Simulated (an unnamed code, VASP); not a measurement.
## Two plane-wave programs on Zn2S

Contents of INCAR:

```
PREC = Accurate
ENCUT = 500
EDIFF = 1E-7
ISMEAR = 0
SIGMA = 0.1
LREAL = F
LASPH = T
NELM = 120
ALGO = Normal
ISIF = 3
LWAVE = F
LCHARG = F
GGA = PE
IBRION = 2
NSW = 90
EDIFFG = -0.04
GGA_COMPAT = F
NELMIN = 4
```

Contents of KPOINTS:

```
regular mesh
0
Gamma
  3 3 6
```

The input POSCAR:

```
Zn2S
1.0
    6.3149419028      0.0000000000      0.0000000000
   -3.1574709515      5.4689001113      0.0000000000
    0.0000000000      0.0000000000      3.6931184951
Zn S
6 3
Direct
    0.2560050000      0.0000000000      0.0000000000
    0.7439950000      0.7439950000      0.0000000000
    0.0000000000      0.2560050000      0.0000000000
    0.5890050000      0.0000000000      0.5000000000
    0.4109950000      0.4109950000      0.5000000000
    0.0000000000      0.5890050000      0.5000000000
    0.3333333333      0.6666666667      0.0000000000
    0.6666666667      0.3333333333      0.0000000000
    0.0000000000      0.0000000000      0.5000000000
```

Input for the unnamed code:

```yaml
crystal:
  lattice:
    - [6.3149419028, 0.0, 0.0]
    - [-3.1574709515, 5.4689001113, 0.0]
    - [0.0, 0.0, 3.6931184951]
  atoms:
    - { symbol: Zn, position: [0.256005, 0.0, 0.0] }
    - { symbol: Zn, position: [0.743995, 0.743995, 0.0] }
    - { symbol: Zn, position: [0.0, 0.256005, 0.0] }
    - { symbol: Zn, position: [0.589005, 0.0, 0.5] }
    - { symbol: Zn, position: [0.410995, 0.410995, 0.5] }
    - { symbol: Zn, position: [0.0, 0.589005, 0.5] }
    - { symbol: S, position: [0.3333333333, 0.6666666667, 0.0] }
    - { symbol: S, position: [0.6666666667, 0.3333333333, 0.0] }
    - { symbol: S, position: [0.0, 0.0, 0.5] }
basis:
  ecutwfc: 420
kpoints:
  mp_grid: { grid: [3, 3, 6] }
hamiltonian:
  xc: pbe
scf:
  occupations: { method: gaussian, width: 0.1 }
  lower_state_search: "off"
output:
  forces: true
  stress: true
  eigenvalues: true
relax:
  adjacent_minimum: "off"
  f_tol: 0.04
  max_steps: 70
  cell: { stress_tol: 0.4 }
```

Alike in both runs: task relaxation of cell and atoms; functional PBE; k mesh 3 × 3 × 6; occupations gaussian, width 0.1 eV; no spin polarisation.

|  | VASP | unnamed code |
| --- | --- | --- |
| version | VASP 6.6.1 | unnamed code |
| potentials or method | VASP PAW PBE potentials, release 64 (Zn, S), cutoff 500 eV | scalar-relativistic, plane waves, PAW |
| valence electrons in the cell | 90 | 90 |

```csv
,VASP,unnamed code,unnamed code less VASP
"gap on the k mesh at the Fermi level, each at its own relaxed structure (eV)",none,none,-
relaxed volume (Å³/atom),17.66,17.67,+0.011
relaxed cell length with the largest relative difference (Å),7.078,7.081,+0.0037
```

A gap of «none» marks a metal or a gap that the smearing closes.

The k mesh is coarse, so the values compare programs but aren't converged. Noted on VASP's run: the volume moved by over 15 %.

Time and hardware:

|  | unnamed code | VASP |
| --- | --- | --- |
| wall time | 91 s | not given |
| run on | 1 thread | 1 core |
| processor | Arm Neoverse V2 | Intel Xeon 8259CL |
| launch command | `dft run input.yaml --threads 1 --pin off --max-ram 2560MiB --backend cpu --events-out ev --progress --plain --runs-dir out` | `mpirun -np 1 vasp_std > vasp.out` |

Each run was timed once on a shared host, so it is rough. The unnamed code's time covers its whole relaxation, of 9 steps. The unnamed code was a development build. These times show the scale of the cost.
